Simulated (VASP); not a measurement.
# AlP (F-43m) in VASP: single point with LDA

Aim: the single point of AlP with LDA.

Program: VASP 6.6.1. These are calculated values, not measurements. Logs are shortened: lines on timing, memory, paths and dates and some standing lists are left out, and cuts for length are marked.

## 1. The cell of the first run

The structure is cubic, space group F-43m (No. 216). The conventional cell has a = 5.451 Å, b = 5.451 Å, c = 5.451 Å, α = 90.00°, β = 90.00°, γ = 90.00°. Al (site symmetry -43m) has 4 P at 2.36 Å within 3.1 Å. Within 3.1 Å of P (site symmetry -43m) lie 4 Al at 2.36 Å.

## 2. Single point, LDA

Contents of INCAR:

```
SYSTEM = AlP
ALGO = Normal
EDIFF = 1E-6
ENCUT = 500
GGA = CA
GGA_COMPAT = .FALSE.
ISIF = 2
ISMEAR = 0
LASPH = .TRUE.
LCHARG = .FALSE.
LREAL = .FALSE.
LWAVE = .FALSE.
NBANDS = 11
NELM = 120
PREC = Accurate
SIGMA = 0.01
```

Contents of KPOINTS:

```
k-points
0
G
  4 4 4
  0 0 0
```

Contents of POSCAR:

```
AlP
1.0
    0.0000000000      2.7255000000      2.7255000000
    2.7255000000      0.0000000000      2.7255000000
    2.7255000000      2.7255000000      0.0000000000
Al P
1 1
Direct
    0.0000000000      0.0000000000      0.0000000000
    0.2500000000      0.2500000000      0.2500000000
```

Potentials or basis: VASP PAW LDA potentials, release 64 (Al, P).

Command:

```bash
$ cat potpaw_LDA.64/Al/POTCAR potpaw_LDA.64/P/POTCAR > POTCAR
$ mpirun -np 1 vasp_std > vasp.out
```

OUTCAR:

```text
SYSTEM = AlP
   EDIFF = 1E-6
   ENCUT = 500
   GGA = CA
   ISIF = 2
   ISMEAR = 0
   LASPH = .TRUE.
   LREAL = .FALSE.
   NELM = 120
   PREC = Accurate

 ion  position               nearest neighbor table
   1  0.000  0.000  0.000-   2 2.36   2 2.36   2 2.36   2 2.36
   2  0.250  0.250  0.250-   1 2.36   1 2.36   1 2.36   1 2.36

  LATTYP: Found a face centered cubic cell.
 ALAT       =     5.4510000000

  Lattice vectors:

 A1 = (   0.0000000000,   2.7255000000,   2.7255000000)
 A2 = (   2.7255000000,   0.0000000000,   2.7255000000)
 A3 = (   2.7255000000,   2.7255000000,   0.0000000000)

Analysis of symmetry for initial positions (statically):
=====================================================================
 Subroutine PRICEL returns:
 Original cell was already a primitive cell.

 Routine SETGRP: Setting up the symmetry group for a
 face centered cubic supercell.

 Subroutine GETGRP returns: Found 24 space group operations
 (whereof 24 operations were pure point group operations)
 out of a pool of 48 trial point group operations.

The static configuration has the point symmetry T_d .

Analysis of symmetry for dynamics (positions and initial velocities):
=====================================================================
 Subroutine PRICEL returns:
 Original cell was already a primitive cell.

 Routine SETGRP: Setting up the symmetry group for a
 face centered cubic supercell.

 Subroutine GETGRP returns: Found 24 space group operations
 (whereof 24 operations were pure point group operations)
 out of a pool of 48 trial point group operations.

The dynamic configuration has the point symmetry T_d .

 Subroutine INISYM returns: Found 24 space group operations
 (whereof 24 operations are pure point group operations),
 and found     1 'primitive' translations

----------------------------------------------------------------------------------------

                                     Primitive cell

  volume of cell :      40.4919

  direct lattice vectors                    reciprocal lattice vectors
     0.000000000  2.725500000  2.725500000    -0.183452578  0.183452578  0.183452578
     2.725500000  0.000000000  2.725500000     0.183452578 -0.183452578  0.183452578
     2.725500000  2.725500000  0.000000000     0.183452578  0.183452578 -0.183452578

  length of vectors
     3.854439064  3.854439064  3.854439064     0.317749185  0.317749185  0.317749185

  position of ions in fractional coordinates (direct lattice)
     0.000000000  0.000000000  0.000000000
     0.250000000  0.250000000  0.250000000

  ion indices of the primitive-cell ions
   primitive index   ion index
                 1           1
                 2           2

----------------------------------------------------------------------------------------

 KPOINTS: k-points

Automatic generation of k-mesh.
 Grid dimensions read from file:
 generate k-points for:    4    4    4

 Generating k-lattice:

  Cartesian coordinates                     Fractional coordinates (reciprocal lattice)
    -0.045863144  0.045863144  0.045863144     0.250000000  0.000000000  0.000000000
     0.045863144 -0.045863144  0.045863144     0.000000000  0.250000000  0.000000000
     0.045863144  0.045863144 -0.045863144     0.000000000  0.000000000  0.250000000

  Length of vectors
     0.079437296  0.079437296  0.079437296

  Shift w.r.t. Gamma in fractional coordinates (k-lattice)
     0.000000000  0.000000000  0.000000000

 Subroutine IBZKPT returns following result:
 ===========================================

 Found      8 irreducible k-points:

 Following reciprocal coordinates:
            Coordinates               Weight
  0.000000  0.000000  0.000000      1.000000
  0.250000  0.000000  0.000000      8.000000
  0.500000  0.000000  0.000000      4.000000
  0.250000  0.250000  0.000000      6.000000
  0.500000  0.250000  0.000000     24.000000
 -0.250000  0.250000  0.000000     12.000000
  0.500000  0.500000  0.000000      3.000000
 -0.250000  0.500000  0.250000      6.000000
   k-points           NKPTS =      8   k-points in BZ     NKDIM =      8   number of bands    NBANDS=     11
   number of dos      NEDOS =    301   number of ions     NIONS =      2
   total plane-waves  NPLWV =  21952
   dimension x,y,z NGX =    28 NGY =   28 NGZ =   28
   dimension x,y,z NGXF=    56 NGYF=   56 NGZF=   56
   ions per type =               1   1
   NGX,Y,Z   is equivalent  to a cutoff of  12.08, 12.08, 12.08 a.u.
   NGXF,Y,Z  is equivalent  to a cutoff of  24.15, 24.15, 24.15 a.u.
 SYSTEM =  AlP
   PREC   = accura    normal or accurate (medium, high low for compatibility)
   ISTART =      0    job   : 0-new  1-cont  2-samecut
   ICHARG =      2    charge: 1-file 2-atom 10-const
   ISPIN  =      1    spin polarized calculation?
   LNONCOLLINEAR =      F non collinear calculations
   LSORBIT =      F    spin-orbit coupling
   LASPH  =      T    aspherical Exc in radial PAW
   ENCUT  =  500.0 eV  36.75 Ry    6.06 a.u.   7.03  7.03  7.03*2*pi/ulx,y,z
   NELM   =    120;   NELMIN=  2; NELMDL= -5     # of ELM steps
   EDIFF  = 0.1E-05   stopping-criterion for ELM
   LREAL  =      F    real-space projection
   EDIFFG = 0.1E-04   stopping-criterion for IOM
   NSW    =      0    number of steps for IOM
   IBRION =     -1    ionic relax: 0-MD 1-quasi-New 2-CG
   NFREE  =      0    steps in history (QN), initial steepest desc. (CG)
   ISIF   =      2    stress and relaxation
   ISYM   =      2    0-nonsym 1-usesym 2-fastsym
   POTIM  = 0.5000    time-step for ionic-motion
   TEBEG  =    0.0;   TEEND  =   0.0 temperature during run
   PSTRESS=    0.0 pullay stress
   NELECT =       8.0000    total number of electrons
   NUPDOWN=      -1.0000    fix difference up-down
   EMIN   =  10.00;   EMAX   =-10.00  energy-range for DOS
   EFERMI =   0.00;   METHOD = LEGACY
   ISMEAR =     0;   SIGMA  =   0.01  broadening in eV -4-tet -1-fermi 0-gaus
   EFERMI_NEDOS =   21; number of points for ismear=-14 and -15
   IALGO  =     38    algorithm
   IMIX   =      4    mixing-type and parameters
     AMIX     =   0.40;   BMIX     =  1.00
     AMIX_MAG =   1.60;   BMIX_MAG =  1.00
  volume/ion in A,a.u.               =      20.25       136.63
  Fermi-wavevector in a.u.,A,eV,Ry     =   0.953488  1.801831 12.369596  0.909140
  Thomas-Fermi vector in A             =   2.082148
   LORBIT       =      0    0 simple, 1 ext, 2 COOP (PROOUT), +10 PAW based schemes
   GGA     = CA    functional components
   LHFCALC =     F    Hartree Fock is set to
   AEXX    =    0.0000 exact exchange contribution
   IVDW    =     0    specifies the selected vdW correction
   LEPSILON=     F    determine dielectric tensor
   LRPA    =     F    only Hartree local field effects (RPA)
 non-spin polarized calculation
 Gauss-broadening in eV      SIGMA  =   0.01
  energy-cutoff  :      500.00
  volume of cell :       40.49
 maximum number of plane-waves:      1056
   NGX = 13   NGY = 13   NGZ = 13

 number of electron       8.0000000 magnetization

 Free energy of the ion-electron system (eV)
  ---------------------------------------------------
  ext. energy  EPLUGINS =         0.00000000
  ---------------------------------------------------
  free energy    TOTEN  =       -11.30806123 eV

  energy without entropy =      -11.30806123  energy(sigma->0) =      -11.30806123

 E-fermi :   4.6085     XC(G=0):  -9.4576

 val. band max:        4.5368255604   @ k =   0.0000   0.0000   0.0000
 cond. band min:       5.9335359102   @ k =   0.5000   0.5000   0.0000
 fundamental gap:      1.3967103499
 Fermi energy:         4.6085413993

 k-point     1 :       0.0000    0.0000    0.0000
  band No.  band energies     occupation
      1      -7.0049      2.00000
      2       4.5368      2.00000
      3       4.5368      2.00000
      4       4.5368      2.00000
      5       7.6837      0.00000
      6       8.9865      0.00000
      7       8.9865      0.00000
      8       8.9865      0.00000
      9      13.3306      0.00000
     10      13.3306      0.00000
     11      14.5170      0.00000

 k-point     2 :       0.2500    0.0000    0.0000
  band No.  band energies     occupation
      1      -6.3366      2.00000
      2       1.3050      2.00000
      3       4.0853      2.00000
      4       4.0853      2.00000
      5       7.7163      0.00000
      6       9.5787      0.00000
      7       9.5787      0.00000
      8      11.3363      0.00000
      9      12.7787      0.00000
     10      12.7787      0.00000
     11      14.6577      0.00000

 k-point     3 :       0.5000    0.0000    0.0000
  band No.  band energies     occupation
      1      -5.2865      2.00000
      2      -1.0883      2.00000
      3       3.7614      2.00000
      4       3.7614      2.00000
      5       7.1983      0.00000
      6       9.2389      0.00000
      7       9.2389      0.00000
      8      12.5875      0.00000
      9      16.0395      0.00000
     10      16.0395      0.00000
     11      16.1475      0.00000

 k-point     4 :       0.2500    0.2500    0.0000
  band No.  band energies     occupation
      1      -6.1068      2.00000
      2       1.6036      2.00000
      3       3.2201      2.00000
      4       3.2201      2.00000
      5       7.2414      0.00000
      6       8.4775      0.00000
      7      11.5254      0.00000
      8      11.5254      0.00000
      9      12.3991      0.00000
     10      14.5153      0.00000
     11      18.0105      0.00000

 k-point     5 :       0.5000    0.2500    0.0000
  band No.  band energies     occupation
      1      -5.0191      2.00000
      2      -0.4409      2.00000
      3       1.8098      2.00000
      4       2.9587      2.00000
      5       7.1686      0.00000
      6       9.7252      0.00000
      7      11.3111      0.00000
      8      11.5622      0.00000
      9      15.1963      0.00000
     10      16.0875      0.00000
     11      17.7660      0.00000

 k-point     6 :      -0.2500    0.2500    0.0000
  band No.  band energies     occupation
      1      -5.4153      2.00000
      2       0.1286      2.00000
      3       1.6378      2.00000
      4       3.6794      2.00000
      5       8.1666      0.00000
      6      10.4990      0.00000
      7      10.6375      0.00000
      8      11.0286      0.00000
      9      12.0750      0.00000
     10      15.4538      0.00000
     11      17.6744      0.00000

 k-point     7 :       0.5000    0.5000    0.0000
  band No.  band energies     occupation
      1      -4.6063      2.00000
      2      -0.8543      2.00000
      3       2.3957      2.00000
      4       2.3957      2.00000
      5       5.9335      0.00000
      6       6.8365      0.00000
      7      15.4444      0.00000
      8      15.4444      0.00000
      9      16.4129      0.00000
     10      16.5914      0.00000
     11      16.5914      0.00000

 k-point     8 :      -0.2500    0.5000    0.2500
  band No.  band energies     occupation
      1      -4.5535      2.00000
      2      -0.4552      2.00000
      3       1.2878      2.00000
      4       1.6463      2.00000
      5       8.7358      0.00000
      6      10.3910      0.00000
      7      10.5331      0.00000
      8      10.7795      0.00000
      9      15.6537      0.00000
     10      16.4582      0.00000
     11      17.7005      0.00000

------------------------ aborting loop because EDIFF is reached ----------------------------------------

  FORCE on cell =-STRESS in cart. coord.  units (eV):
  Direction    XX          YY          ZZ          XY          YZ          ZX
  --------------------------------------------------------------------------------------
  -------------------------------------------------------------------------------------
  Total       -0.0941033     -0.0941033     -0.0941033     -0.0000000     -0.0000000     -0.0000000
  in kB       -3.7234597     -3.7234597     -3.7234597     -0.0000000     -0.0000000     -0.0000000
  external PRESSURE =      -3.7234597 kB  Pullay stress =       0.0000000 kB

 VOLUME and BASIS-vectors are now :
 -----------------------------------------------------------------------------
  energy-cutoff  :      500.00
  volume of cell :       40.49
      direct lattice vectors                 reciprocal lattice vectors
     0.000000000  2.725500000  2.725500000    -0.183452578  0.183452578  0.183452578
     2.725500000  0.000000000  2.725500000     0.183452578 -0.183452578  0.183452578
     2.725500000  2.725500000  0.000000000     0.183452578  0.183452578 -0.183452578

 POSITION                                       TOTAL-FORCE (eV/Angst)
 -----------------------------------------------------------------------------------
      0.00000      0.00000      0.00000        -0.000000      0.000000     -0.000000
      1.36275      1.36275      1.36275         0.000000     -0.000000      0.000000
 -----------------------------------------------------------------------------------
    total drift:                               -0.000000     -0.000000     -0.000000

  FREE ENERGIE OF THE ION-ELECTRON SYSTEM (eV)
  ---------------------------------------------------
  free  energy   TOTEN  =       -11.3080612254 eV

  energy  without entropy=      -11.3080612254  energy(sigma->0) =      -11.30806123
```

It took 6.6 s on 1 thread of AMD EPYC 7R13, shared host; peak memory 0.1 GiB.

What came out:

```yaml
Free_energy: -11.3081 eV
Pressure: -0.4 GPa
Band_gap_on_the_k_mesh: 1.40 eV, indirect (least direct gap 3.15 eV)
```

Levels at points of the mesh, in eV from the valence-band top:
```csv
k point,band 2,band 3,band 4,band 5,band 6,band 7
"(0.00, 0.00, 0.00)",0.00,0.00,0.00,3.15,4.45,4.45
"(0.50, 0.00, 0.00)",-5.63,-0.78,-0.78,2.66,4.70,4.70
"(0.50, 0.50, 0.00)",-5.39,-2.14,-2.14,1.40,2.30,10.91
```

Caveat: the k points lie up to 0.50 Å⁻¹ apart.
